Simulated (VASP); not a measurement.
The system is Yb.

```
CELL_PARAMETERS angstrom
0.00000 2.74310 2.74310
2.74310 0.00000 2.74310
2.74310 2.74310 0.00000
ATOMIC_POSITIONS crystal
Yb 0.00000 0.00000 0.00000
```

| Property | Result |
| --- | --- |
| Program | VASP 6.6.1 |
| Task | relaxation of cell and atoms |
| Functional | RPBE |
| Potentials or basis | VASP PAW PBE potentials, release 64 (Yb) |
| Cutoff | 600 eV |
| k mesh | 8 × 8 × 8 |
| Occupations | gaussian, width 0.15 eV |
| Spin | no spin polarisation |

At the start: pressure -1.7 GPa; volume 41.28 Å³/atom.

**Question.** How do energy, volume and symmetry change on relaxing?

**Answer.** Over 16 steps the energy falls by 11.7 meV/atom and the volume is 38.33 Å³/atom (-7.2 %); space group Fm-3m (No. 225, to 0.1 Å) before and after.

The path:
```tsv
step	energy change (eV)	largest force (eV/Å)	pressure (GPa)	volume (Å³)
1	0.0000	0.0000	-1.68	41.28
2	-0.0113	0.0000	-0.37	38.75
3	-0.0117	0.0000	1.60	38.12
4	-0.0114	0.0000	-1.29	38.63
5	-0.0117	0.0000	-0.19	38.37
6	-0.0117	0.0000	0.11	38.32
7	-0.0116	0.0000	-0.13	38.47
8	-0.0117	0.0000	-0.16	38.39
9	-0.0117	0.0000	-0.19	38.35
10	-0.0117	0.0000	0.27	38.33
11	-0.0117	0.0000	-0.08	38.34
12	-0.0117	0.0000	-0.07	38.34
13	-0.0117	0.0000	-0.09	38.33
14	-0.0117	0.0000	-0.14	38.33
15	-0.0117	0.0000	-0.10	38.33
16	-0.0117	0.0000	-0.04	38.33
```

Final structure:
```
Yb
1.0
     0.00000    2.67610    2.67610
     2.67610    0.00000    2.67610
     2.67610    2.67610    0.00000
Yb
1
Direct
  0.00000 0.00000 0.00000
```

Caveat: the PAW data sets were made with another functional, which shifts forces and pressure a little.

Time and hardware: the RPBE cell relaxation behind this took 8.7 min (wall time) on one MPI rank of Intel Xeon 8481C. The command was `mpirun -np 1 vasp_std > vasp.out`. The host was shared with other jobs, which can slow a run.
